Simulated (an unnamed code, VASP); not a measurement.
**One calculation of TePb, two programs**

INCAR

```
PREC = Accurate
ENCUT = 500
EDIFF = 1E-6
ISMEAR = 0
SIGMA = 0.01
LREAL = False
LASPH = True
NELM = 120
ALGO = Normal
ISIF = 2
LWAVE = False
LCHARG = False
GGA = PE
NBANDS = 50
GGA_COMPAT = False
```

File KPOINTS:

```
Automatic mesh
0
Gamma
  6 6 2
```

The input POSCAR:

```
TePb
1.0
    5.5309759229      0.0000000000      0.0000000000
   -2.7654879614      4.7899656569      0.0000000000
    0.0000000000      0.0000000000     13.2768272838
Pb Te
4 4
Direct
    0.0000000000      0.0000000000     -0.0256610509
    0.3333333333      0.6666666667      0.2295650227
    0.0000000000      0.0000000000      0.4743389491
    0.6666666667      0.3333333333      0.7295650227
    0.0000000000      0.0000000000      0.2099116064
    0.3333333333      0.6666666667      0.4611844218
    0.0000000000      0.0000000000      0.7099116064
    0.6666666667      0.3333333333      0.9611844218
```

Input for the unnamed code:

```yaml
crystal:
  lattice:
    - [5.5309759229, 0.0, 0.0]
    - [-2.7654879614, 4.7899656569, 0.0]
    - [0.0, 0.0, 13.2768272838]
  atoms:
    - { symbol: Pb, position: [0.0, 0.0, -0.0256610509] }
    - { symbol: Pb, position: [0.3333333333, 0.6666666667, 0.2295650227] }
    - { symbol: Pb, position: [0.0, 0.0, 0.4743389491] }
    - { symbol: Pb, position: [0.6666666667, 0.3333333333, 0.7295650227] }
    - { symbol: Te, position: [0.0, 0.0, 0.2099116064] }
    - { symbol: Te, position: [0.3333333333, 0.6666666667, 0.4611844218] }
    - { symbol: Te, position: [0.0, 0.0, 0.7099116064] }
    - { symbol: Te, position: [0.6666666667, 0.3333333333, 0.9611844218] }
kpoints:
  mp_grid: { grid: [6, 6, 2] }
hamiltonian:
  xc: pbe
scf:
  occupations: { method: fixed }
  n_extra_bands: 6
output:
  forces: true
  stress: true
  eigenvalues: true
```

Alike in both runs: task single point; functional PBE; k mesh 6 × 6 × 2; no spin polarisation.

```csv
,VASP,unnamed code
version,VASP 6.6.1,unnamed code
potentials or method,"VASP PAW PBE potentials, release 64 (Pb_d, Te)","plane waves, PAW"
plane-wave cutoff (eV),500,420
occupations,"gaussian, width 0.01 eV",fixed
valence electrons in the cell,80,120
```

```tsv
	VASP	unnamed code	unnamed code less VASP
gap on the k mesh at the Fermi level (eV)	1.21	1.21	+0.003
pressure (GPa)	0.0	0.0	+0.02
```

VASP's potentials hold 80 valence electrons a cell and the unnamed code's 120, so a difference there can come from the potentials and not from the codes.

Spin-orbit coupling is off throughout.

Run times:

|  | unnamed code | VASP |
| --- | --- | --- |
| wall time | 15 s | not given |
| run on | 2 threads | 1 core |
| processor | Arm Neoverse V1 | virtual AMD Turin |
| launch command | `dft run input.yaml --threads 2 --pin off --max-ram 3686MiB --backend cpu --events-out ev --progress --plain --runs-dir out` | `mpirun -np 1 vasp_std > vasp.out` |

Each run was timed once on a shared host, so it is rough. A time includes anything else that the run computed. The unnamed code was a development build. These times show the scale of the cost.
